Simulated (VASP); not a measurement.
The system is YbB2.

```
Yb B
1.0
     3.25030    0.00000    0.00000
    -1.62515    2.81484    0.00000
     0.00000    0.00000    3.73150
Yb B
1 2
Direct
  0.00000 0.00000 0.00000
  0.66667 0.33333 0.50000
  0.33333 0.66667 0.50000
```

Base run:

```yaml
Program: VASP 6.6.1
Functional: r2SCAN
Potentials_or_basis: VASP PAW PBE potentials, release 64 (Yb, B)
Cutoff: 520 eV
k_mesh: 8 × 8 × 7
Occupations: fermi-dirac, width 0.05 eV
Spin: collinear spin, ferromagnetic start
Starting_moments: "[1.0, 0.0, 0.0] μB"
```

Its results: pressure 2.3 GPa; net moment -0.36 μB per cell; site moments Yb -0.34; B -0.01 μB.

Task: The run is repeated on the same cell with these changes: k mesh from 8 × 8 × 7 to 11 × 11 × 8. What comes out?

Result: Pressure 1.8 GPa; net moment -0.33 μB per cell; site moments Yb -0.33; B -0.01 μB.

Caveats: the PAW data sets were made with another functional, which shifts forces and pressure a little; the stress differs along the axes, from -0 to 8 GPa (at least some runs); the stress differs along the axes, from -1 to 7 GPa (at least some runs).

Of two timed runs behind this (r2SCAN single point; inputs of 3 atoms), the shorter took 5.8 min of wall time and the longer 9.5 min, on one MPI rank of Intel Xeon 6975P-C (Granite Rapids). Launch command: `mpirun -np 1 vasp_std > vasp.out`. The hosts were shared with other jobs.
